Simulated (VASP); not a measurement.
# Si2Sn5 (R3m) in VASP: single point with PBE

Aim: the single point of Si2Sn5 with PBE.

Everything below comes from runs of VASP 6.6.1. Logs are shortened: lines on timing, memory, paths and dates and some standing lists are left out, and cuts for length are marked.

### Step 1. The cell of the first run

It takes space group R3m (No. 160, trigonal). Conventional cell: a = 6.267 Å, b = 6.267 Å, c = 16.700 Å, α = 90.00°, β = 90.00°, γ = 120.00°. Si (site symmetry 3m) has 7 Sn at 2.67 to 3.65 Å and 3 Si at 3.62 Å within 3.7 Å. Within 3.9 Å of Si (site symmetry 3m) lie 9 Sn at 2.97 to 3.69 Å and 3 Si at 3.62 Å. Sn (site symmetry m) has 3 Si at 2.90 to 3.69 Å and 7 Sn at 3.13 to 3.34 Å within 3.8 Å. Sn (site symmetry 3m) has 13 Sn at 3.34 to 4.22 Å and 6 Si at 3.64 to 3.65 Å within 4.4 Å. Within 3.5 Å of Sn (site symmetry 3m) lie 1 Si at 2.67 Å and 7 Sn at 3.20 to 3.40 Å.

The cell was generated, and may not be a known phase.

### Step 2. Single point, PBE

The input, INCAR:

```
SYSTEM = Si2Sn5
PREC = Accurate
ENCUT = 500
EDIFF = 1E-6
ISMEAR = 0
SIGMA = 0.2
LREAL = .False.
LASPH = .True.
NELM = 120
ALGO = Normal
ISIF = 2
LWAVE = .False.
LCHARG = .False.
GGA = PE
NBANDS = 48
GGA_COMPAT = .False.
```

The input, KPOINTS:

```
regular mesh
0
Gamma
  3 3 3
  0 0 0
```

The input, POSCAR:

```
Si2Sn5
1.0
    3.1335847107      1.8091759745      5.5665821535
   -3.1335847107      1.8091759745      5.5665821535
    0.0000000000     -3.6183519542      5.5665821518
Si Sn
2 5
Direct
    0.9057635440      0.9057635440      0.9057635440
    0.2334444186      0.2334444186      0.2334444186
    0.2078848707      0.7072636440      0.2078848707
    0.2078848707      0.2078848707      0.7072636440
    0.7072636440      0.2078848707      0.2078848707
    0.5426981350      0.5426981350      0.5426981350
    0.7460220669      0.7460220669      0.7460220669
```

Potentials or basis: VASP PAW PBE potentials, release 64 (Si, Sn_d).

Run with:

```bash
$ cat potpaw_PBE.64/Si/POTCAR potpaw_PBE.64/Sn_d/POTCAR > POTCAR
$ mpirun -np 1 vasp_std > vasp.out
```

OUTCAR:

```text
SYSTEM = Si2Sn5
   PREC = Accurate
   ENCUT = 500
   EDIFF = 1E-6
   ISMEAR = 0
   LREAL = .False.
   LASPH = .True.
   NELM = 120
   ISIF = 2
   GGA = PE

 ion  position               nearest neighbor table
   1  0.906  0.906  0.906-   7 2.67   4 2.90   5 2.90   3 2.90
   2  0.233  0.233  0.233-   4 2.97   3 2.97   5 2.97
   3  0.208  0.707  0.208-   1 2.90   2 2.97   4 3.13   5 3.13   4 3.14   5 3.14   7 3.20   7 3.20
                             6 3.34
   4  0.208  0.208  0.707-   1 2.90   2 2.97   3 3.13   5 3.13   3 3.14   5 3.14   7 3.20   7 3.20
                             6 3.34
   5  0.707  0.208  0.208-   1 2.90   2 2.97   4 3.13   3 3.13   4 3.14   3 3.14   7 3.20   7 3.20
                             6 3.34
   6  0.543  0.543  0.543-   4 3.34   3 3.34   5 3.34   7 3.40
   7  0.746  0.746  0.746-   1 2.67   3 3.20   5 3.20   5 3.20   3 3.20   4 3.20   4 3.20   6 3.40

  LATTYP: Found a trigonal (rhomboedric) cell.
 ALAT       =     6.6392249335
 COS(alpha) =     0.5544688133

  Lattice vectors:

 A1 = (   3.1335847107,   1.8091759745,   5.5665821535)
 A2 = (  -3.1335847107,   1.8091759745,   5.5665821535)
 A3 = (   0.0000000000,  -3.6183519542,   5.5665821518)

Analysis of symmetry for initial positions (statically):
=====================================================================
 Subroutine PRICEL returns:
 Original cell was already a primitive cell.

 Routine SETGRP: Setting up the symmetry group for a
 trigonal (rhombohedral) supercell.

 Subroutine GETGRP returns: Found  6 space group operations
 (whereof  6 operations were pure point group operations)
 out of a pool of 12 trial point group operations.

The static configuration has the point symmetry C_3v.

Analysis of symmetry for dynamics (positions and initial velocities):
=====================================================================
 Subroutine PRICEL returns:
 Original cell was already a primitive cell.

 Routine SETGRP: Setting up the symmetry group for a
 trigonal (rhombohedral) supercell.

 Subroutine GETGRP returns: Found  6 space group operations
 (whereof  6 operations were pure point group operations)
 out of a pool of 12 trial point group operations.

The dynamic configuration has the point symmetry C_3v.

 Subroutine INISYM returns: Found  6 space group operations
 (whereof  6 operations are pure point group operations),
 and found     1 'primitive' translations

----------------------------------------------------------------------------------------

                                     Primitive cell

  volume of cell :     189.3486

  direct lattice vectors                    reciprocal lattice vectors
     3.133584711  1.809175975  5.566582153     0.159561667  0.092122971  0.059881149
    -3.133584711  1.809175975  5.566582153    -0.159561667  0.092122971  0.059881149
     0.000000000 -3.618351954  5.566582152     0.000000000 -0.184245943  0.059881149

  length of vectors
     6.639224933  6.639224933  6.639224933     0.193732598  0.193732598  0.193732598

  position of ions in fractional coordinates (direct lattice)
     0.905763544  0.905763544  0.905763544
     0.233444419  0.233444419  0.233444419
     0.207884871  0.707263644  0.207884871
     0.207884871  0.207884871  0.707263644
     0.707263644  0.207884871  0.207884871
     0.542698135  0.542698135  0.542698135
     0.746022067  0.746022067  0.746022067

  ion indices of the primitive-cell ions
   primitive index   ion index
                 1           1
                 2           2
                 3           3
                 4           4
                 5           5
                 6           6
                 7           7

----------------------------------------------------------------------------------------

 KPOINTS: regular mesh

Automatic generation of k-mesh.
 Grid dimensions read from file:
 generate k-points for:    3    3    3

 Generating k-lattice:

  Cartesian coordinates                     Fractional coordinates (reciprocal lattice)
     0.053187222  0.030707657  0.019960383     0.333333333 -0.000000000  0.000000000
    -0.053187222  0.030707657  0.019960383    -0.000000000  0.333333333  0.000000000
     0.000000000 -0.061415314  0.019960383    -0.000000000 -0.000000000  0.333333333

  Length of vectors
     0.064577533  0.064577533  0.064577533

  Shift w.r.t. Gamma in fractional coordinates (k-lattice)
     0.000000000  0.000000000  0.000000000

 Subroutine IBZKPT returns following result:
 ===========================================

 Found      6 irreducible k-points:

 Following reciprocal coordinates:
            Coordinates               Weight
  0.000000  0.000000  0.000000      1.000000
  0.333333  0.000000 -0.000000      6.000000
  0.333333  0.333333 -0.000000      6.000000
 -0.333333  0.333333  0.000000      6.000000
  0.333333  0.333333  0.333333      2.000000
 -0.333333  0.333333  0.333333      6.000000
   k-points           NKPTS =      6   k-points in BZ     NKDIM =      6   number of bands    NBANDS=     48
   number of dos      NEDOS =    301   number of ions     NIONS =      7
   total plane-waves  NPLWV = 110592
   dimension x,y,z NGX =    48 NGY =   48 NGZ =   48
   dimension x,y,z NGXF=    96 NGYF=   96 NGZF=   96
   ions per type =               2   5
   NGX,Y,Z   is equivalent  to a cutoff of  12.02, 12.02, 12.02 a.u.
   NGXF,Y,Z  is equivalent  to a cutoff of  24.04, 24.04, 24.04 a.u.
 SYSTEM =  Si2Sn5
   PREC   = accura    normal or accurate (medium, high low for compatibility)
   ISTART =      0    job   : 0-new  1-cont  2-samecut
   ICHARG =      2    charge: 1-file 2-atom 10-const
   ISPIN  =      1    spin polarized calculation?
   LNONCOLLINEAR =      F non collinear calculations
   LSORBIT =      F    spin-orbit coupling
   LASPH  =      T    aspherical Exc in radial PAW
   ENCUT  =  500.0 eV  36.75 Ry    6.06 a.u.  12.10 12.10 12.10*2*pi/ulx,y,z
   NELM   =    120;   NELMIN=  2; NELMDL= -5     # of ELM steps
   EDIFF  = 0.1E-05   stopping-criterion for ELM
   LREAL  =      F    real-space projection
   EDIFFG = 0.1E-04   stopping-criterion for IOM
   NSW    =      0    number of steps for IOM
   IBRION =     -1    ionic relax: 0-MD 1-quasi-New 2-CG
   NFREE  =      0    steps in history (QN), initial steepest desc. (CG)
   ISIF   =      2    stress and relaxation
   ISYM   =      2    0-nonsym 1-usesym 2-fastsym
   POTIM  = 0.5000    time-step for ionic-motion
   TEBEG  =    0.0;   TEEND  =   0.0 temperature during run
   PSTRESS=    0.0 pullay stress
   NELECT =      78.0000    total number of electrons
   NUPDOWN=      -1.0000    fix difference up-down
   EMIN   =  10.00;   EMAX   =-10.00  energy-range for DOS
   EFERMI =   0.00;   METHOD = LEGACY
   ISMEAR =     0;   SIGMA  =   0.20  broadening in eV -4-tet -1-fermi 0-gaus
   EFERMI_NEDOS =   21; number of points for ismear=-14 and -15
   IALGO  =     38    algorithm
   IMIX   =      4    mixing-type and parameters
     AMIX     =   0.40;   BMIX     =  1.00
     AMIX_MAG =   1.60;   BMIX_MAG =  1.00
  volume/ion in A,a.u.               =      27.05       182.54
  Fermi-wavevector in a.u.,A,eV,Ry     =   1.218108  2.301890 20.188136  1.483786
  Thomas-Fermi vector in A             =   2.353405
   LORBIT       =      0    0 simple, 1 ext, 2 COOP (PROOUT), +10 PAW based schemes
   GGA     = PE    functional components
   LHFCALC =     F    Hartree Fock is set to
   AEXX    =    0.0000 exact exchange contribution
   IVDW    =     0    specifies the selected vdW correction
   LEPSILON=     F    determine dielectric tensor
   LRPA    =     F    only Hartree local field effects (RPA)
 non-spin polarized calculation
 Gauss-broadening in eV      SIGMA  =   0.20
  energy-cutoff  :      500.00
  volume of cell :      189.35
 maximum number of plane-waves:      4821
   NGX = 25   NGY = 25   NGZ = 25

 number of electron      78.0000015 magnetization

 Free energy of the ion-electron system (eV)
  ---------------------------------------------------
  ext. energy  EPLUGINS =         0.00000000
  ---------------------------------------------------
  free energy    TOTEN  =       -26.82720715 eV

  energy without entropy =      -26.75167090  energy(sigma->0) =      -26.78943903

 E-fermi :   6.8781     XC(G=0):  -9.8453

 val. band max:        6.7303592769   @ k =   0.3333   0.0000  -0.0000
 cond. band min:       6.9434922414   @ k =  -0.3333   0.3333   0.3333
 fundamental gap:      0.2131329646
 Fermi energy:         6.8780957934

 k-point     1 :       0.0000    0.0000    0.0000
  band No.  band energies     occupation
      1     -14.9133      2.00000
      2     -14.8856      2.00000
      3     -14.8856      2.00000
      4     -14.7961      2.00000
      5     -14.7811      2.00000
      6     -14.7811      2.00000
[... 40 lines left out ...]
     47      11.7447      0.00000
     48      12.3614      0.00000

 k-point     2 :       0.3333    0.0000   -0.0000
  band No.  band energies     occupation
      1     -14.8793      2.00000
      2     -14.8410      2.00000
      3     -14.8147      2.00000
      4     -14.7991      2.00000
      5     -14.7744      2.00000
      6     -14.7442      2.00000
[... 40 lines left out ...]
     47      10.7625      0.00000
     48      10.9167      0.00000

 k-point     3 :       0.3333    0.3333   -0.0000
  band No.  band energies     occupation
      1     -14.8790      2.00000
      2     -14.8408      2.00000
      3     -14.8148      2.00000
      4     -14.7984      2.00000
      5     -14.7713      2.00000
      6     -14.7461      2.00000
[... 40 lines left out ...]
     47      10.2835      0.00000
     48      10.4028      0.00000

 k-point     4 :      -0.3333    0.3333    0.0000
  band No.  band energies     occupation
      1     -14.8301      2.00000
      2     -14.8143      2.00000
      3     -14.8127      2.00000
      4     -14.7616      2.00000
      5     -14.7568      2.00000
      6     -14.7488      2.00000
[... 40 lines left out ...]
     47       9.9769      0.00000
     48      10.1295      0.00000

 k-point     5 :       0.3333    0.3333    0.3333
  band No.  band energies     occupation
      1     -14.9126      2.00000
      2     -14.8854      2.00000
      3     -14.8854      2.00000
      4     -14.7949      2.00000
      5     -14.7812      2.00000
      6     -14.7812      2.00000
[... 40 lines left out ...]
     47      10.3450      0.00000
     48      11.3398      0.00000

 k-point     6 :      -0.3333    0.3333    0.3333
  band No.  band energies     occupation
      1     -14.8788      2.00000
      2     -14.8403      2.00000
      3     -14.8149      2.00000
      4     -14.7997      2.00000
      5     -14.7736      2.00000
      6     -14.7465      2.00000
[... 40 lines left out ...]
     47       9.3836      0.00000
     48      10.1294      0.00000

------------------------ aborting loop because EDIFF is reached ----------------------------------------

  FORCE on cell =-STRESS in cart. coord.  units (eV):
  Direction    XX          YY          ZZ          XY          YZ          ZX
  --------------------------------------------------------------------------------------
  -------------------------------------------------------------------------------------
  Total       -0.1773748     -0.1773748      0.0088560      0.0000000     -0.0000000      0.0000000
  in kB       -1.5008604     -1.5008604      0.0749351      0.0000000     -0.0000000      0.0000000
  external PRESSURE =      -0.9755952 kB  Pullay stress =       0.0000000 kB

 VOLUME and BASIS-vectors are now :
 -----------------------------------------------------------------------------
  energy-cutoff  :      500.00
  volume of cell :      189.35
      direct lattice vectors                 reciprocal lattice vectors
     3.133584711  1.809175975  5.566582153     0.159561667  0.092122971  0.059881149
    -3.133584711  1.809175975  5.566582153    -0.159561667  0.092122971  0.059881149
     0.000000000 -3.618351954  5.566582152     0.000000000 -0.184245943  0.059881149

 POSITION                                       TOTAL-FORCE (eV/Angst)
 -----------------------------------------------------------------------------------
      0.00000     -0.00000     15.12602         0.000000      0.000000     -0.002588
      0.00000     -0.00000      3.89846         0.000000      0.000000     -0.006364
     -1.56485      0.90346      6.25146        -0.006478      0.003740     -0.006700
      0.00000     -1.80693      6.25146         0.000000     -0.007480     -0.006700
      1.56485      0.90346      6.25146         0.006478      0.003740     -0.006700
      0.00000     -0.00000      9.06292         0.000000      0.000000     -0.010950
      0.00000     -0.00000     12.45838         0.000000     -0.000000      0.040001
 -----------------------------------------------------------------------------------
    total drift:                                0.000000      0.000000     -0.000728

  FREE ENERGIE OF THE ION-ELECTRON SYSTEM (eV)
  ---------------------------------------------------
  free  energy   TOTEN  =       -26.8272071538 eV

  energy  without entropy=      -26.7516708976  energy(sigma->0) =      -26.78943903
```

It took 1.7 min on 1 thread of Intel Xeon 8481C, shared host; peak memory 0.32 GiB.

Results:

- Free energy: -26.8272 eV
- Pressure: -0.1 GPa
- Largest force: 0.040 eV/Å
- Band gap on the k mesh: zero (bands 39 and 40 overlap by 1.69 eV)

Forces in eV/Å, atoms in the order of the input:
```
Si   0.000  0.000 -0.003
Si   0.000  0.000 -0.006
Sn  -0.006  0.004 -0.007
Sn   0.000 -0.007 -0.007
Sn   0.006  0.004 -0.007
Sn   0.000  0.000 -0.011
Sn   0.000  0.000  0.040
```

Levels at points of the mesh, in eV from the Fermi level:
```tsv
k point	band 37	band 38	band 39	band 40	band 41	band 42
(0.00, 0.00, 0.00)	-2.17	-2.17	-1.27	-1.27	1.53	2.20
```

Caveat: the k points lie up to 0.41 Å⁻¹ apart, too coarse for converged energies and pressures of a metal; spin-orbit coupling is left out, which moves the levels of the heavy elements.

The gap in the log of VASP goes by the Fermi energy; the results here count the filled bands.